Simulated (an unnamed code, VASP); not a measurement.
# One calculation of Hf, two programs

POSCAR

```
Hf
1.0
   -1.8050000000      1.8050000000      1.8050000000
    1.8050000000     -1.8050000000      1.8050000000
    1.8050000000      1.8050000000     -1.8050000000
Hf
1
Direct
    0.0000000000      0.0000000000      0.0000000000
```

Contents of INCAR.step1:

```
SYSTEM = Hf
ALGO = Normal
EDIFF = 1E-5
ENCUT = 520
GGA = PE
ISIF = 2
ISMEAR = -1
LASPH = .True.
LREAL = .False.
LWAVE = .True.
NBANDS = 11
NELM = 60
PREC = Accurate
SIGMA = 0.05
```

Contents of INCAR.step2:

```
SYSTEM = Hf
ALGO = Normal
EDIFF = 1E-6
ENCUT = 520
GGA = PE
HFSCREEN = 0.2079
ISIF = 2
ISMEAR = -1
ISTART = 1
LASPH = .True.
LCHARG = .True.
LELF = .True.
LHFCALC = .True.
LREAL = .False.
LVHAR = .True.
LWAVE = .False.
NBANDS = 11
NELM = 60
PREC = Accurate
PRECFOCK = Normal
SIGMA = 0.05
```

KPOINTS

```
k-points
0
Gamma
  5 5 5
  0 0 0
```

File input:

```
crystal:
  lattice:
    - [-1.805, 1.805, 1.805]
    - [1.805, -1.805, 1.805]
    - [1.805, 1.805, -1.805]
  atoms:
    - { symbol: Hf, position: [0.0, 0.0, 0.0] }
hamiltonian:
  xc: hse06
  pseudopotentials: { kind: paw }
kpoints:
  mp_grid: { grid: [5, 5, 5] }
  band_path:
    path:
      - [[0.0, 0.0, 0.0], [0.5, -0.5, 0.5], [0.0, 0.0, 0.5], [0.0, 0.0, 0.0], [0.25, 0.25, 0.25], [0.5, -0.5, 0.5]]
      - [[0.25, 0.25, 0.25], [0.0, 0.0, 0.5]]
    npoints: 4
scf:
  occupations: { method: fermi_dirac, width: 0.05 }
  n_extra_bands: 6
output:
  forces: true
  stress: true
  eigenvalues: true
  fatbands: false
  write_density: true
  write_potential: true
  elf: true
  volumetric_format: npy
```

Alike in both runs: functional HSE06; k mesh 5 × 5 × 5; occupations fermi-dirac, width 0.05 eV; no spin polarisation.

|  | VASP | unnamed code |
| --- | --- | --- |
| version | VASP 6.6.1 | unnamed code |
| potentials or method | VASP PAW PBE potentials, release 64 (Hf_pv) | unnamed-code PAW |
| plane-wave cutoff (eV) | 520 | 420 |
| valence electrons in the cell | 10 | 26 |
| task | single point | band structure |

The unnamed code gave:

* gap on the k mesh at the Fermi level (eV): none
* pressure (GPa): -2.5

Task: Estimate VASP's values.

Result: gap on the k mesh at the Fermi level (eV): none; pressure (GPa): -4.3.

A gap of «none» marks a metal or a gap that the smearing closes. With one functional, cell and mesh, what is left measures potentials, basis and numerics. VASP's potentials hold 10 valence electrons a cell and the unnamed code's 26, so a difference there can come from the potentials and not from the codes.

The k mesh is coarse, so the values compare programs but aren't converged. Neither program's run includes spin-orbit coupling.

Cost of the runs:

|  | VASP | unnamed code |
| --- | --- | --- |
| wall time | not given | 14 s |
| run on | 1 core | 2 threads |
| processor | AMD EPYC 7R13 (Zen 3) | AMD EPYC 7R13 (Zen 3) |
| GPUs | none | 1 NVIDIA H100 GPU |
| launch command | `mpirun -np 1 vasp_std > vasp.out` | not recorded |

Each time is that of a single run on a host shared with other jobs, which can slow it. A run may also have computed things that aren't shown. The unnamed code was a development build. These times show the scale of the cost.
